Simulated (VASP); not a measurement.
# Ti (Fm-3m) in VASP: a series of runs

Ti is run at these levels: PBEsol; tasks: single point, relaxation of cell and atoms.

All numbers are computed with VASP 6.6.1; they aren't measurements. Logs are shortened: lines on timing, memory, paths and dates and some standing lists are left out, and cuts for length are marked.

### 1 The cell of the first run

Symmetry: Fm-3m, No. 225, cubic system. The conventional cell has a = 4.056 Å, b = 4.056 Å, c = 4.056 Å, α = 90.00°, β = 90.00°, γ = 90.00°. Ti (site symmetry m-3m) has 12 Ti at 2.87 Å within 3.8 Å.

This isn't the form of Ti at room conditions, which is hcp.

### 2 Single point, PBEsol

The input, INCAR:

```
  ALGO = Normal
  EDIFF = 1E-6
  ENCUT = 500
  GGA = PS
  GGA_COMPAT = False
  ISIF = 2
  ISMEAR = -1
  LASPH = True
  LCHARG = False
  LREAL = False
  LWAVE = False
  NBANDS = 12
  NELM = 120
  PREC = Accurate
  SIGMA = 0.05
```

The input, KPOINTS:

```
k-points
0
Gamma
  18 18 18
```

The input, POSCAR:

```
Ti
1.0
    0.0000000000      2.0281207477      2.0281207477
    2.0281207477      0.0000000000      2.0281207477
    2.0281207477      2.0281207477      0.0000000000
Ti
1
Direct
    0.0000000000      0.0000000000      0.0000000000
```

Potentials or basis: VASP PAW PBE potentials, release 64 (Ti_sv).

The run is started by

```console
$ cat potpaw_PBE.64/Ti_sv/POTCAR > POTCAR
$ mpirun -np 1 vasp_std > vasp.out
```

OUTCAR:

```text
EDIFF = 1E-6
   ENCUT = 500
   GGA = PS
   ISIF = 2
   ISMEAR = -1
   LASPH = True
   LREAL = False
   NELM = 120
   PREC = Accurate

 ion  position               nearest neighbor table
   1  0.000  0.000  0.000-

  LATTYP: Found a face centered cubic cell.
 ALAT       =     4.0562414954

  Lattice vectors:

 A1 = (   0.0000000000,   2.0281207477,   2.0281207477)
 A2 = (   2.0281207477,   0.0000000000,   2.0281207477)
 A3 = (   2.0281207477,   2.0281207477,   0.0000000000)

Analysis of symmetry for initial positions (statically):
=====================================================================
 Subroutine PRICEL returns:
 Original cell was already a primitive cell.

 Routine SETGRP: Setting up the symmetry group for a
 face centered cubic supercell.

 Subroutine GETGRP returns: Found 48 space group operations
 (whereof 48 operations were pure point group operations)
 out of a pool of 48 trial point group operations.

The static configuration has the point symmetry O_h .

Analysis of symmetry for dynamics (positions and initial velocities):
=====================================================================
 Subroutine PRICEL returns:
 Original cell was already a primitive cell.

 Routine SETGRP: Setting up the symmetry group for a
 face centered cubic supercell.

 Subroutine GETGRP returns: Found 48 space group operations
 (whereof 48 operations were pure point group operations)
 out of a pool of 48 trial point group operations.

The dynamic configuration has the point symmetry O_h .

 Subroutine INISYM returns: Found 48 space group operations
 (whereof 48 operations are pure point group operations),
 and found     1 'primitive' translations

----------------------------------------------------------------------------------------

                                     Primitive cell

  volume of cell :      16.6844

  direct lattice vectors                    reciprocal lattice vectors
     0.000000000  2.028120748  2.028120748    -0.246533645  0.246533645  0.246533645
     2.028120748  0.000000000  2.028120748     0.246533645 -0.246533645  0.246533645
     2.028120748  2.028120748  0.000000000     0.246533645  0.246533645 -0.246533645

  length of vectors
     2.868195868  2.868195868  2.868195868     0.427008799  0.427008799  0.427008799

  position of ions in fractional coordinates (direct lattice)
     0.000000000  0.000000000  0.000000000

  ion indices of the primitive-cell ions
   primitive index   ion index
                 1           1

----------------------------------------------------------------------------------------

 KPOINTS: k-points

Automatic generation of k-mesh.
 Grid dimensions read from file:
 generate k-points for:   18   18   18

 Generating k-lattice:

  Cartesian coordinates                     Fractional coordinates (reciprocal lattice)
    -0.013696314  0.013696314  0.013696314     0.055555556  0.000000000  0.000000000
     0.013696314 -0.013696314  0.013696314     0.000000000  0.055555556  0.000000000
     0.013696314  0.013696314 -0.013696314     0.000000000  0.000000000  0.055555556

  Length of vectors
     0.023722711  0.023722711  0.023722711

  Shift w.r.t. Gamma in fractional coordinates (k-lattice)
     0.000000000  0.000000000  0.000000000

 Subroutine IBZKPT returns following result:
 ===========================================

 Found    195 irreducible k-points:

 Following reciprocal coordinates:
            Coordinates               Weight
  0.000000  0.000000  0.000000      1.000000
  0.055556  0.000000  0.000000      8.000000
  0.111111  0.000000  0.000000      8.000000
  0.166667  0.000000  0.000000      8.000000
  0.222222  0.000000  0.000000      8.000000
  0.277778  0.000000  0.000000      8.000000
[... 16 lines left out ...]
 -0.277778  0.055556  0.000000     24.000000
 -0.222222  0.055556  0.000000     24.000000
 [... further k-points ...]
   k-points           NKPTS =    195   k-points in BZ     NKDIM =    195   number of bands    NBANDS=     12
   number of dos      NEDOS =    301   number of ions     NIONS =      1
   total plane-waves  NPLWV =  13824
   dimension x,y,z NGX =    24 NGY =   24 NGZ =   24
   dimension x,y,z NGXF=    48 NGYF=   48 NGZF=   48
   ions per type =               1
   NGX,Y,Z   is equivalent  to a cutoff of  13.91, 13.91, 13.91 a.u.
   NGXF,Y,Z  is equivalent  to a cutoff of  27.82, 27.82, 27.82 a.u.
 SYSTEM =  unknown system
   PREC   = accura    normal or accurate (medium, high low for compatibility)
   ISTART =      0    job   : 0-new  1-cont  2-samecut
   ICHARG =      2    charge: 1-file 2-atom 10-const
   ISPIN  =      1    spin polarized calculation?
   LNONCOLLINEAR =      F non collinear calculations
   LSORBIT =      F    spin-orbit coupling
   LASPH  =      T    aspherical Exc in radial PAW
   ENCUT  =  500.0 eV  36.75 Ry    6.06 a.u.   5.23  5.23  5.23*2*pi/ulx,y,z
   NELM   =    120;   NELMIN=  2; NELMDL= -5     # of ELM steps
   EDIFF  = 0.1E-05   stopping-criterion for ELM
   LREAL  =      F    real-space projection
   EDIFFG = 0.1E-04   stopping-criterion for IOM
   NSW    =      0    number of steps for IOM
   IBRION =     -1    ionic relax: 0-MD 1-quasi-New 2-CG
   NFREE  =      0    steps in history (QN), initial steepest desc. (CG)
   ISIF   =      2    stress and relaxation
   ISYM   =      2    0-nonsym 1-usesym 2-fastsym
   POTIM  = 0.5000    time-step for ionic-motion
   TEBEG  =    0.0;   TEEND  =   0.0 temperature during run
   PSTRESS=    0.0 pullay stress
   NELECT =      12.0000    total number of electrons
   NUPDOWN=      -1.0000    fix difference up-down
   EMIN   =  10.00;   EMAX   =-10.00  energy-range for DOS
   EFERMI =   0.00;   METHOD = LEGACY
   ISMEAR =    -1;   SIGMA  =   0.05  broadening in eV -4-tet -1-fermi 0-gaus
   EFERMI_NEDOS =   21; number of points for ismear=-14 and -15
   IALGO  =     38    algorithm
   IMIX   =      4    mixing-type and parameters
     AMIX     =   0.40;   BMIX     =  1.00
     AMIX_MAG =   1.60;   BMIX_MAG =  1.00
  volume/ion in A,a.u.               =      16.68       112.59
  Fermi-wavevector in a.u.,A,eV,Ry     =   1.466779  2.771811 29.272139  2.151442
  Thomas-Fermi vector in A             =   2.582476
   LORBIT       =      0    0 simple, 1 ext, 2 COOP (PROOUT), +10 PAW based schemes
   GGA     = PS    functional components
   LHFCALC =     F    Hartree Fock is set to
   AEXX    =    0.0000 exact exchange contribution
   IVDW    =     0    specifies the selected vdW correction
   LEPSILON=     F    determine dielectric tensor
   LRPA    =     F    only Hartree local field effects (RPA)
 non-spin polarized calculation
  energy-cutoff  :      500.00
  volume of cell :       16.68
 maximum number of plane-waves:       444
 NGX is ok and might be reduce to    24

 number of electron      12.0000001 magnetization

 Free energy of the ion-electron system (eV)
  ---------------------------------------------------
  ext. energy  EPLUGINS =         0.00000000
  ---------------------------------------------------
  free energy    TOTEN  =        -8.29003882 eV

  energy without entropy =       -8.27622461  energy(sigma->0) =       -8.28313171

 E-fermi :   8.5275     XC(G=0): -11.8292

 val. band max:        8.5253336111   @ k =  -0.3333   0.3333   0.1111
 cond. band min:       8.5297012936   @ k =  -0.3333   0.0556   0.0000
 fundamental gap:      0.0043676824
 Fermi energy:         8.5274729107

 k-point     1 :       0.0000    0.0000    0.0000
  band No.  band energies     occupation
      1     -47.8849      2.00000
      2     -23.7886      2.00000
      3     -23.7886      2.00000
      4     -23.7886      2.00000
      5       2.3338      2.00000
      6       9.4264      0.00000
      7       9.4264      0.00000
      8       9.4264      0.00000
      9      11.1423      0.00000
     10      11.1423      0.00000
     11      24.0164      0.00000
     12      28.6463      0.00000

 k-point     2 :       0.0556    0.0000    0.0000
  band No.  band energies     occupation
      1     -47.8805      2.00000
      2     -23.8129      2.00000
      3     -23.7916      2.00000
      4     -23.7916      2.00000
      5       2.4380      2.00000
      6       9.3604      0.00000
      7       9.4650      0.00000
      8       9.4650      0.00000
      9      11.1166      0.00000
     10      11.1166      0.00000
     11      24.1125      0.00000
     12      27.8166      0.00000

 k-point     3 :       0.1111    0.0000    0.0000
  band No.  band energies     occupation
      1     -47.8680      2.00000
      2     -23.8824      2.00000
      3     -23.8003      2.00000
      4     -23.8003      2.00000
      5       2.7431      2.00000
      6       9.1808      0.00000
      7       9.5654      0.00000
      8       9.5654      0.00000
      9      11.0590      0.00000
     10      11.0590      0.00000
     11      24.3024      0.00000
     12      26.3241      0.00000

 k-point     4 :       0.1667    0.0000    0.0000
  band No.  band energies     occupation
      1     -47.8486      2.00000
      2     -23.9877      2.00000
      3     -23.8134      2.00000
      4     -23.8134      2.00000
      5       3.2256      2.00000
      6       8.9364      0.00056
      7       9.6753      0.00000
      8       9.6753      0.00000
      9      11.0307      0.00000
     10      11.0307      0.00000
     11      23.9996      0.00000
     12      25.2274      0.00000

 k-point     5 :       0.2222    0.0000    0.0000
  band No.  band energies     occupation
      1     -47.8248      2.00000
      2     -24.1154      2.00000
      3     -23.8295      2.00000
      4     -23.8295      2.00000
      5       3.8407      2.00000
      6       8.6942      0.06878
      7       9.7138      0.00000
      8       9.7138      0.00000
      9      11.1199      0.00000
     10      11.1199      0.00000
     11      22.6526      0.00000
     12      24.9712      0.00000

 k-point     6 :       0.2778    0.0000    0.0000
  band No.  band energies     occupation
      1     -47.7993      2.00000
      2     -24.2494      2.00000
      3     -23.8465      2.00000
      4     -23.8465      2.00000
      5       4.5141      2.00000
      6       8.5340      0.93505
      7       9.6479      0.00000
      8       9.6479      0.00000
      9      11.3571      0.00000
     10      11.3571      0.00000
     11      21.1354      0.00000
     12      24.6243      0.00000

 k-point     7 :       0.3333    0.0000    0.0000
  band No.  band energies     occupation
      1     -47.7753      2.00000
      2     -24.3736      2.00000
      3     -23.8625      2.00000
      4     -23.8625      2.00000
      5       5.1298      2.00000
      6       8.5447      0.82928
      7       9.5264      0.00000
      8       9.5264      0.00000
      9      11.6762      0.00000
     10      11.6762      0.00000
     11      19.6823      0.00000
     12      24.1390      0.00000

 k-point     8 :       0.3889    0.0000    0.0000
  band No.  band energies     occupation
      1     -47.7556      2.00000
      2     -24.4738      2.00000
      3     -23.8755      2.00000
      4     -23.8755      2.00000
      5       5.5625      2.00000
      6       8.7754      0.01396
      7       9.4065      0.00000
      8       9.4065      0.00000
      9      11.9868      0.00000
     10      11.9868      0.00000
     11      18.4067      0.00000
     12      23.6858      0.00000
[... 166 lines left out ...]
 k-point    20 :      -0.4444    0.0556    0.0000
  band No.  band energies     occupation
      1     -47.7382      2.00000
      2     -24.5433      2.00000
      3     -23.9047      2.00000
      4     -23.8869      2.00000
      5       5.8936      2.00000
      6       8.9543      0.00039
      7       9.3563      0.00000
      8       9.3637      0.00000
      9      12.1884      0.00000
     10      12.4868      0.00000
     11      17.2767      0.00000
     12      23.3624      0.00000

 k-point    21 :      -0.3889    0.0556    0.0000
  band No.  band energies     occupation
      1     -47.7483      2.00000
      2     -24.4932      2.00000
      3     -23.9015      2.00000
      4     -23.8764      2.00000
      5       5.7379      2.00000
      6       8.7692      0.01578
      7       9.3295      0.00000
      8       9.4236      0.00000
      9      11.9351      0.00000
     10      12.3410      0.00000
     11      18.0584      0.00000
     12      23.5854      0.00000

 k-point    22 :      -0.3333    0.0556    0.0000
  band No.  band energies     occupation
      1     -47.7658      2.00000
      2     -24.4060      2.00000
      3     -23.8923      2.00000
      4     -23.8617      2.00000
      5       5.3791      2.00000
      6       8.5297      0.97772
      7       9.4202      0.00000
      8       9.5331      0.00000
      9      11.5901      0.00000
     10      12.0702      0.00000
     11      19.2621      0.00000
     12      23.9658      0.00000

 k-point    23 :      -0.2778    0.0556    0.0000
  band No.  band energies     occupation
      1     -47.7884      2.00000
      2     -24.2914      2.00000
      3     -23.8780      2.00000
      4     -23.8446      2.00000
      5       4.8118      2.00000
      6       8.4626      1.57061
      7       9.5534      0.00000
      8       9.6671      0.00000
      9      11.2263      0.00000
     10      11.7467      0.00000
     11      20.6846      0.00000
     12      24.4172      0.00000

 k-point    24 :      -0.2222    0.0556    0.0000
  band No.  band energies     occupation
      1     -47.8134      2.00000
      2     -24.1626      2.00000
      3     -23.8604      2.00000
      4     -23.8271      2.00000
      5       4.1443      2.00000
      6       8.5780      0.53362
      7       9.6653      0.00000
      8       9.7702      0.00000
      9      10.9361      0.00000
     10      11.4487      0.00000
     11      22.1981      0.00000
     12      24.7969      0.00000

 [... further k-points ...]
[... 5 lines left out ...]
  --------------------------------------------------------------------------------------
  -------------------------------------------------------------------------------------
  Total       -0.0336266     -0.0336266     -0.0336266      0.0000000      0.0000000     -0.0000000
  in kB       -3.2291073     -3.2291073     -3.2291073      0.0000000      0.0000000     -0.0000000
  external PRESSURE =      -3.2291073 kB  Pullay stress =       0.0000000 kB

 VOLUME and BASIS-vectors are now :
 -----------------------------------------------------------------------------
  energy-cutoff  :      500.00
  volume of cell :       16.68
      direct lattice vectors                 reciprocal lattice vectors
     0.000000000  2.028120748  2.028120748    -0.246533645  0.246533645  0.246533645
     2.028120748  0.000000000  2.028120748     0.246533645 -0.246533645  0.246533645
     2.028120748  2.028120748  0.000000000     0.246533645  0.246533645 -0.246533645

 POSITION                                       TOTAL-FORCE (eV/Angst)
 -----------------------------------------------------------------------------------
      0.00000      0.00000      0.00000        -0.000000     -0.000000      0.000000
 -----------------------------------------------------------------------------------
    total drift:                                0.000000      0.000000     -0.000000

  FREE ENERGIE OF THE ION-ELECTRON SYSTEM (eV)
  ---------------------------------------------------
  free  energy   TOTEN  =        -8.2900388174 eV

  energy  without entropy=       -8.2762246083  energy(sigma->0) =       -8.28313171
```

Run time: 23 s. Hardware: 1 thread of Intel Xeon (Emerald Rapids), shared host; peak memory 0.16 GiB.

Results:

* Free energy: -8.2900 eV
* Pressure: -0.3 GPa
* Band gap on the k mesh: zero (bands 6 and 7 overlap by 1.35 eV)

Caveat: the PAW data sets were made with another functional, which shifts forces and pressure a little.

### 3 Relaxation of cell and atoms, PBEsol

This run uses another cell than the first one, of 16.73 Å³/atom.

The input, INCAR:

```
SYSTEM = Ti
  ALGO = Normal
  EDIFF = 1E-7
  EDIFFG = -0.005
  ENCUT = 500
  GGA = PS
  GGA_COMPAT = .FALSE.
  IBRION = 2
  ISIF = 3
  ISMEAR = -1
  LASPH = .TRUE.
  LCHARG = .FALSE.
  LREAL = .FALSE.
  LWAVE = .FALSE.
  NELM = 120
  NELMIN = 4
  NSW = 60
  PREC = Accurate
  SIGMA = 0.05
```

The input, KPOINTS:

```
k-points
0
G
  18 18 18
  0 0 0
```

The input, POSCAR:

```
Ti
1.0
    0.0000000000      2.0300867896      2.0300867896
    2.0300867896      0.0000000000      2.0300867896
    2.0300867896      2.0300867896      0.0000000000
Ti
1
Direct
    0.0000000000      0.0000000000      0.0000000000
```

Potentials or basis: VASP PAW PBE potentials, release 64 (Ti_sv).

The run is started by

```console
$ cat potpaw_PBE.64/Ti_sv/POTCAR > POTCAR
$ mpirun -np 1 vasp_std > vasp.out
```

It took 56 s on 1 thread of Intel Xeon 8481C, shared host; peak memory 0.17 GiB.

It converged, with:

```
Free energy                           : -8.2901 eV
Relaxed volume                        : 16.64 Å³/atom
Relaxed cell                          : a = 2.865 Å, b = 2.865 Å, c = 2.865 Å, α = 60.00°, β = 60.00°, γ = 60.00°
Space group after relaxing (to 0.1 Å) : Fm-3m (No. 225)
Energy gained by relaxing             : 0.2 meV/atom
Ionic steps                           : 3
Pressure after relaxing               : 0.0 GPa
Band gap on the k mesh                : zero (bands 6 and 7 overlap by 1.36 eV)
```

The path:
```tsv
step	energy change (eV)	largest force (eV/Å)	pressure (GPa)	volume (Å³)
1	0.0000	0.0000	-0.66	16.73
2	-0.0001	0.0000	0.47	16.57
3	-0.0002	0.0000	0.00	16.64
```

Final structure:
```
CELL_PARAMETERS angstrom
0.00000 2.02616 2.02616
2.02616 0.00000 2.02616
2.02616 2.02616 0.00000
ATOMIC_POSITIONS crystal
Ti 0.00000 0.00000 0.00000
```

Levels at points of the mesh, in eV from the Fermi level:
```
           k point  band 3  band 4  band 5  band 6  band 7  band 8  band 9  band 10
(0.00, 0.00, 0.00)  -32.31  -32.31   -6.20    0.90    0.90    0.90    2.62     2.62
(0.50, 0.00, 0.00)  -32.41  -32.41   -2.70    0.75    0.77    0.77    3.78     3.78
(0.50, 0.50, 0.00)  -32.58  -32.58   -2.74   -1.83    3.04    3.76    4.08     4.08
```

Caveat: the PAW data sets were made with another functional, which shifts forces and pressure a little.
